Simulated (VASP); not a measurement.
# Be3ZnTe4 (P-43m) in VASP: single point with PBE

Aim: the single point of Be3ZnTe4 with PBE.

Program: VASP 6.6.1. These are calculated values, not measurements. Logs are shortened: lines on timing, memory, paths and dates and some standing lists are left out, and cuts for length are marked.

## Step 1: The cell of the first run

The structure is cubic, space group P-43m (No. 215). The conventional cell has a = 5.781 Å, b = 5.781 Å, c = 5.781 Å, α = 90.00°, β = 90.00°, γ = 90.00°. Be (site symmetry -42m) has 4 Te at 2.47 Å within 3.3 Å. Within 3.4 Å of Zn (site symmetry -43m) lie 4 Te at 2.61 Å. Te (site symmetry 3m) has 3 Be at 2.47 Å and 1 Zn at 2.61 Å within 3.3 Å.

## Step 2: Single point, PBE

INCAR reads:

```
PREC     = Accurate       # precision mode
ENCUT    = 600            # plane-wave cutoff, eV
EDIFF    = 1E-6           # SCF threshold, eV
ISMEAR   = 0              # smearing method
SIGMA    = 0.1            # smearing width, eV
LREAL    = False          # projectors in reciprocal space
LASPH    = True           # aspherical terms in the spheres
NELM     = 120            # most SCF steps
ALGO     = Normal         # electronic algorithm
ISIF     = 2              # what is computed and relaxed
LWAVE    = False          # write WAVECAR
LCHARG   = True           # write CHGCAR
GGA      = PE             # functional
LELF     = True           # ELF
LVHAR    = True         
NBANDS   = 31             # bands
GGA_COMPAT= False
```

KPOINTS reads:

```
Automatic mesh
0
Gamma
  4 4 4
```

POSCAR reads:

```
Be3ZnTe4
1.0
    5.7812955108      0.0000000000      0.0000000000
    0.0000000000      5.7812955108      0.0000000000
    0.0000000000      0.0000000000      5.7812955108
Be Zn Te
3 1 4
Direct
    0.5000000000      0.0000000000      0.5000000000
    0.0000000000      0.5000000000      0.5000000000
    0.5000000000      0.5000000000      0.0000000000
    0.0000000000      0.0000000000      0.0000000000
    0.7393391435      0.7393391435      0.2606608565
    0.7393391435      0.2606608565      0.7393391435
    0.2606608565      0.7393391435      0.7393391435
    0.2606608565      0.2606608565      0.2606608565
```

Potentials or basis: VASP PAW PBE potentials, release 64 (Be, Zn, Te).

On the command line:

```bash
$ cat potpaw_PBE.64/Be/POTCAR potpaw_PBE.64/Zn/POTCAR potpaw_PBE.64/Te/POTCAR > POTCAR
$ mpirun -np 1 vasp_std > vasp.out
```

OUTCAR:

```text
PREC = Accurate
   ENCUT = 600
   EDIFF = 1E-6
   ISMEAR = 0
   LREAL = False
   LASPH = True
   NELM = 120
   ISIF = 2
   GGA = PE

 ion  position               nearest neighbor table
   1  0.500  0.000  0.500-   5 2.47   6 2.47   7 2.47   8 2.47
   2  0.000  0.500  0.500-   5 2.47   6 2.47   7 2.47   8 2.47
   3  0.500  0.500  0.000-   5 2.47   6 2.47   7 2.47   8 2.47
   4  0.000  0.000  0.000-   5 2.61   6 2.61   7 2.61   8 2.61
   5  0.739  0.739  0.261-   1 2.47   2 2.47   3 2.47   4 2.61
   6  0.739  0.261  0.739-   1 2.47   2 2.47   3 2.47   4 2.61
   7  0.261  0.739  0.739-   1 2.47   2 2.47   3 2.47   4 2.61
   8  0.261  0.261  0.261-   1 2.47   2 2.47   3 2.47   4 2.61

  LATTYP: Found a simple cubic cell.
 ALAT       =     5.7812955108

  Lattice vectors:

 A1 = (   5.7812955108,   0.0000000000,   0.0000000000)
 A2 = (   0.0000000000,   5.7812955108,   0.0000000000)
 A3 = (   0.0000000000,   0.0000000000,   5.7812955108)

Analysis of symmetry for initial positions (statically):
=====================================================================
 Subroutine PRICEL returns:
 Original cell was already a primitive cell.

 Routine SETGRP: Setting up the symmetry group for a
 simple cubic supercell.

 Subroutine GETGRP returns: Found 24 space group operations
 (whereof 24 operations were pure point group operations)
 out of a pool of 48 trial point group operations.

The static configuration has the point symmetry T_d .

Analysis of symmetry for dynamics (positions and initial velocities):
=====================================================================
 Subroutine PRICEL returns:
 Original cell was already a primitive cell.

 Routine SETGRP: Setting up the symmetry group for a
 simple cubic supercell.

 Subroutine GETGRP returns: Found 24 space group operations
 (whereof 24 operations were pure point group operations)
 out of a pool of 48 trial point group operations.

The dynamic configuration has the point symmetry T_d .

 Subroutine INISYM returns: Found 24 space group operations
 (whereof 24 operations are pure point group operations),
 and found     1 'primitive' translations

----------------------------------------------------------------------------------------

                                     Primitive cell

  volume of cell :     193.2304

  direct lattice vectors                    reciprocal lattice vectors
     5.781295511  0.000000000  0.000000000     0.172971611  0.000000000  0.000000000
     0.000000000  5.781295511  0.000000000     0.000000000  0.172971611  0.000000000
     0.000000000  0.000000000  5.781295511     0.000000000  0.000000000  0.172971611

  length of vectors
     5.781295511  5.781295511  5.781295511     0.172971611  0.172971611  0.172971611

  position of ions in fractional coordinates (direct lattice)
     0.500000000  0.000000000  0.500000000
     0.000000000  0.500000000  0.500000000
     0.500000000  0.500000000  0.000000000
     0.000000000  0.000000000  0.000000000
     0.739339143  0.739339143  0.260660857
     0.739339143  0.260660857  0.739339143
     0.260660857  0.739339143  0.739339143
     0.260660857  0.260660857  0.260660857

  ion indices of the primitive-cell ions
   primitive index   ion index
                 1           1
                 2           2
                 3           3
                 4           4
                 5           5
                 6           6
                 7           7
                 8           8

----------------------------------------------------------------------------------------

 KPOINTS: Automatic mesh

Automatic generation of k-mesh.
 Grid dimensions read from file:
 generate k-points for:    4    4    4

 Generating k-lattice:

  Cartesian coordinates                     Fractional coordinates (reciprocal lattice)
     0.043242903  0.000000000  0.000000000     0.250000000  0.000000000  0.000000000
     0.000000000  0.043242903  0.000000000     0.000000000  0.250000000  0.000000000
     0.000000000  0.000000000  0.043242903     0.000000000  0.000000000  0.250000000

  Length of vectors
     0.043242903  0.043242903  0.043242903

  Shift w.r.t. Gamma in fractional coordinates (k-lattice)
     0.000000000  0.000000000  0.000000000

 Subroutine IBZKPT returns following result:
 ===========================================

 Found     10 irreducible k-points:

 Following reciprocal coordinates:
            Coordinates               Weight
  0.000000  0.000000  0.000000      1.000000
  0.250000  0.000000  0.000000      6.000000
  0.500000  0.000000  0.000000      3.000000
  0.250000  0.250000  0.000000     12.000000
  0.500000  0.250000  0.000000     12.000000
  0.500000  0.500000  0.000000      3.000000
  0.250000  0.250000  0.250000      8.000000
  0.500000  0.250000  0.250000     12.000000
  0.500000  0.500000  0.250000      6.000000
  0.500000  0.500000  0.500000      1.000000
   k-points           NKPTS =     10   k-points in BZ     NKDIM =     10   number of bands    NBANDS=     31
   number of dos      NEDOS =    301   number of ions     NIONS =      8
   total plane-waves  NPLWV = 110592
   dimension x,y,z NGX =    48 NGY =   48 NGZ =   48
   dimension x,y,z NGXF=    96 NGYF=   96 NGZF=   96
   ions per type =               3   1   4
   NGX,Y,Z   is equivalent  to a cutoff of  13.80, 13.80, 13.80 a.u.
   NGXF,Y,Z  is equivalent  to a cutoff of  27.61, 27.61, 27.61 a.u.
 SYSTEM =  unknown system
   PREC   = accura    normal or accurate (medium, high low for compatibility)
   ISTART =      0    job   : 0-new  1-cont  2-samecut
   ICHARG =      2    charge: 1-file 2-atom 10-const
   ISPIN  =      1    spin polarized calculation?
   LNONCOLLINEAR =      F non collinear calculations
   LSORBIT =      F    spin-orbit coupling
   LASPH  =      T    aspherical Exc in radial PAW
   ENCUT  =  600.0 eV  44.10 Ry    6.64 a.u.  11.55 11.55 11.55*2*pi/ulx,y,z
   NELM   =    120;   NELMIN=  2; NELMDL= -5     # of ELM steps
   EDIFF  = 0.1E-05   stopping-criterion for ELM
   LREAL  =      F    real-space projection
   EDIFFG = 0.1E-04   stopping-criterion for IOM
   NSW    =      0    number of steps for IOM
   IBRION =     -1    ionic relax: 0-MD 1-quasi-New 2-CG
   NFREE  =      0    steps in history (QN), initial steepest desc. (CG)
   ISIF   =      2    stress and relaxation
   ISYM   =      2    0-nonsym 1-usesym 2-fastsym
   POTIM  = 0.5000    time-step for ionic-motion
   TEBEG  =    0.0;   TEEND  =   0.0 temperature during run
   PSTRESS=    0.0 pullay stress
   NELECT =      42.0000    total number of electrons
   NUPDOWN=      -1.0000    fix difference up-down
   EMIN   =  10.00;   EMAX   =-10.00  energy-range for DOS
   EFERMI =   0.00;   METHOD = LEGACY
   ISMEAR =     0;   SIGMA  =   0.10  broadening in eV -4-tet -1-fermi 0-gaus
   EFERMI_NEDOS =   21; number of points for ismear=-14 and -15
   IALGO  =     38    algorithm
   IMIX   =      4    mixing-type and parameters
     AMIX     =   0.40;   BMIX     =  1.00
     AMIX_MAG =   1.60;   BMIX_MAG =  1.00
  volume/ion in A,a.u.               =      24.15       163.00
  Fermi-wavevector in a.u.,A,eV,Ry     =   0.984312  1.860080 13.182277  0.968870
  Thomas-Fermi vector in A             =   2.115535
   LORBIT       =      0    0 simple, 1 ext, 2 COOP (PROOUT), +10 PAW based schemes
   GGA     = PE    functional components
   LHFCALC =     F    Hartree Fock is set to
   AEXX    =    0.0000 exact exchange contribution
   IVDW    =     0    specifies the selected vdW correction
   LEPSILON=     F    determine dielectric tensor
   LRPA    =     F    only Hartree local field effects (RPA)
 non-spin polarized calculation
 Gauss-broadening in eV      SIGMA  =   0.10
  energy-cutoff  :      600.00
  volume of cell :      193.23
 maximum number of plane-waves:      6488
 NGX is ok and might be reduce to    48

 number of electron      41.9999992 magnetization

 Free energy of the ion-electron system (eV)
  ---------------------------------------------------
  ext. energy  EPLUGINS =         0.00000000
  ---------------------------------------------------
  free energy    TOTEN  =       -27.89307088 eV

  energy without entropy =      -27.89307088  energy(sigma->0) =      -27.89307088

 E-fermi :   4.9061     XC(G=0):  -8.9817

 val. band max:        4.4221931299   @ k =   0.0000   0.0000   0.0000
 cond. band min:       6.2863384665   @ k =   0.0000   0.0000   0.0000
 fundamental gap:      1.8641453366
 Fermi energy:         4.9061295254

 k-point     1 :       0.0000    0.0000    0.0000
  band No.  band energies     occupation
      1      -7.6620      2.00000
      2      -6.0531      2.00000
      3      -6.0531      2.00000
      4      -6.0531      2.00000
      5      -2.2974      2.00000
      6      -2.2974      2.00000
[... 23 lines left out ...]
     30       8.2810      0.00000
     31       8.2810      0.00000

 k-point     2 :       0.2500    0.0000    0.0000
  band No.  band energies     occupation
      1      -7.4854      2.00000
      2      -6.3689      2.00000
      3      -6.0428      2.00000
      4      -6.0428      2.00000
      5      -2.3429      2.00000
      6      -2.2864      2.00000
[... 23 lines left out ...]
     30       9.1567      0.00000
     31       9.1567      0.00000

 k-point     3 :       0.5000    0.0000    0.0000
  band No.  band energies     occupation
      1      -7.0712      2.00000
      2      -6.9095      2.00000
      3      -6.0323      2.00000
      4      -6.0323      2.00000
      5      -2.3755      2.00000
      6      -2.2755      2.00000
[... 227 lines left out ...]
     30       9.4416      0.00000
     31       9.5695      0.00000

 k-point    10 :       0.5000    0.5000    0.5000
  band No.  band energies     occupation
      1      -6.5325      2.00000
      2      -6.4674      2.00000
      3      -6.4674      2.00000
      4      -6.4674      2.00000
      5      -2.2710      2.00000
      6      -2.2710      2.00000
[... 23 lines left out ...]
     30       9.2819      0.00000
     31       9.3270      0.00000

------------------------ aborting loop because EDIFF is reached ----------------------------------------

  FORCE on cell =-STRESS in cart. coord.  units (eV):
  Direction    XX          YY          ZZ          XY          YZ          ZX
  --------------------------------------------------------------------------------------
  -------------------------------------------------------------------------------------
  Total        0.6308756      0.6308756      0.6308756      0.0000000     -0.0000000      0.0000000
  in kB        5.2309291      5.2309291      5.2309291      0.0000000     -0.0000000      0.0000000
  external PRESSURE =       5.2309291 kB  Pullay stress =       0.0000000 kB

 VOLUME and BASIS-vectors are now :
 -----------------------------------------------------------------------------
  energy-cutoff  :      600.00
  volume of cell :      193.23
      direct lattice vectors                 reciprocal lattice vectors
     5.781295511  0.000000000  0.000000000     0.172971611  0.000000000  0.000000000
     0.000000000  5.781295511  0.000000000     0.000000000  0.172971611  0.000000000
     0.000000000  0.000000000  5.781295511     0.000000000  0.000000000  0.172971611

 POSITION                                       TOTAL-FORCE (eV/Angst)
 -----------------------------------------------------------------------------------
      2.89065      0.00000      2.89065         0.000000      0.000000      0.000000
      0.00000      2.89065      2.89065         0.000000     -0.000000      0.000000
      2.89065      2.89065      0.00000         0.000000     -0.000000      0.000000
      0.00000      0.00000      0.00000         0.000000      0.000000      0.000000
      4.27434      4.27434      1.50696        -0.004620     -0.004620      0.004620
      4.27434      1.50696      4.27434        -0.004620      0.004620     -0.004620
      1.50696      4.27434      4.27434         0.004620     -0.004620     -0.004620
      1.50696      1.50696      1.50696         0.004620      0.004620      0.004620
 -----------------------------------------------------------------------------------
    total drift:                               -0.000000     -0.000000      0.000000

  FREE ENERGIE OF THE ION-ELECTRON SYSTEM (eV)
  ---------------------------------------------------
  free  energy   TOTEN  =       -27.8930708804 eV

  energy  without entropy=      -27.8930708804  energy(sigma->0) =      -27.89307088
```

Wall time 97 s (1 thread of Intel Xeon 8481C, shared host); peak memory 0.35 GiB.

Results:

* Free energy: -27.8931 eV
* Pressure: 0.5 GPa
* Largest force: 0.008 eV/Å
* Band gap on the k mesh: 1.86 eV

Forces on the atoms (eV/Å):
```
Be   0.000  0.000  0.000
Be   0.000  0.000  0.000
Be   0.000  0.000  0.000
Zn   0.000  0.000  0.000
Te  -0.005 -0.005  0.005
Te  -0.005  0.005 -0.005
Te   0.005 -0.005 -0.005
Te   0.005  0.005  0.005
```

Caveat: spin-orbit coupling is left out, which moves the levels of the heavy elements.
